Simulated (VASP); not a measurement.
Write the native input for VASP 6.6.1 that does the following.

```yaml
Task: single point
Functional: r2SCANh
Potentials_or_basis: VASP PAW PBE potentials, release 64 (S, Mg)
Cutoff: 520 eV
k_mesh: 4 × 4 × 4
Occupations: fermi-dirac, width 0.05 eV
Spin: no spin polarisation
Dipole_correction: no
Grid_for_exact_exchange_PRECFOCK: Normal
Further_INCAR_settings: ALGO = Normal; EDIFF = 1e-06; NBANDS = 11
Share_of_exact_exchange: 0.1
```

MgS:

```xyz
2
Lattice="0.0000 2.8331 2.8331 2.8331 0.0000 2.8331 2.8331 2.8331 0.0000" Properties=species:S:1:pos:R:3 pbc="T T T"
S     1.4166    1.4166    1.4166
Mg    0.0000    0.0000    0.0000
```

One way to write it, as run:

POSCAR

```
MgS
1.0
    0.0000000000      2.8331200468      2.8331200468
    2.8331200468      0.0000000000      2.8331200468
    2.8331200468      2.8331200468      0.0000000000
S Mg
1 1
Direct
    0.2500000000      0.2500000000      0.2500000000
    0.0000000000      0.0000000000      0.0000000000
```

INCAR.step1

```
PREC     = Accurate       # precision mode
ENCUT    = 520            # plane-wave cutoff, eV
EDIFF    = 1E-5           # SCF threshold, eV
ISMEAR   = -1             # smearing method
SIGMA    = 0.05           # smearing width, eV
LREAL    = F              # projectors in reciprocal space
LASPH    = T              # aspherical terms in the spheres
NELM     = 80             # most SCF steps
ALGO     = Normal         # electronic algorithm
ISIF     = 2              # what is computed and relaxed
LWAVE    = T              # write WAVECAR
LCHARG   = F              # write CHGCAR
GGA      = PE             # functional
NBANDS   = 11             # bands
```

INCAR.step2

```
PREC     = Accurate       # precision mode
ENCUT    = 520            # plane-wave cutoff, eV
EDIFF    = 1E-6           # SCF threshold, eV
ISMEAR   = -1             # smearing method
SIGMA    = 0.05           # smearing width, eV
LREAL    = F              # projectors in reciprocal space
LASPH    = T              # aspherical terms in the spheres
NELM     = 80             # most SCF steps
ALGO     = Normal         # electronic algorithm
ISIF     = 2              # what is computed and relaxed
LWAVE    = F              # write WAVECAR
LCHARG   = F              # write CHGCAR
METAGGA  = R2SCAN         # meta-GGA
LHFCALC  = T              # exact exchange
AEXX     = 0.1            # exact-exchange fraction
LMIXTAU  = T            
PRECFOCK = Normal       
ISTART   = 1            
NBANDS   = 11             # bands
```

KPOINTS

```
regular mesh
0
Gamma
  4 4 4
```

Potentials or basis: VASP PAW PBE potentials, release 64 (S, Mg).

The run is started by

```bash
$ cat potpaw_PBE.64/S/POTCAR potpaw_PBE.64/Mg/POTCAR > POTCAR
$ cp INCAR.step1 INCAR
$ mpirun -np 1 vasp_std > vasp.out
$ cp INCAR.step2 INCAR
$ mpirun -np 1 vasp_std > vasp.out
```

Results of the run:

```yaml
Pressure: -0.6 GPa
Band_gap_on_the_k_mesh: 4.71 eV
```

Caveat: the k points lie up to 0.48 Å⁻¹ apart; the PAW data sets were made with another functional, which shifts forces and pressure a little.

It took 71 s on 1 thread of Intel(R) Xeon(R) Platinum 8559C (Emerald Rapids), with other jobs on the host, peak memory 0.17 GiB.
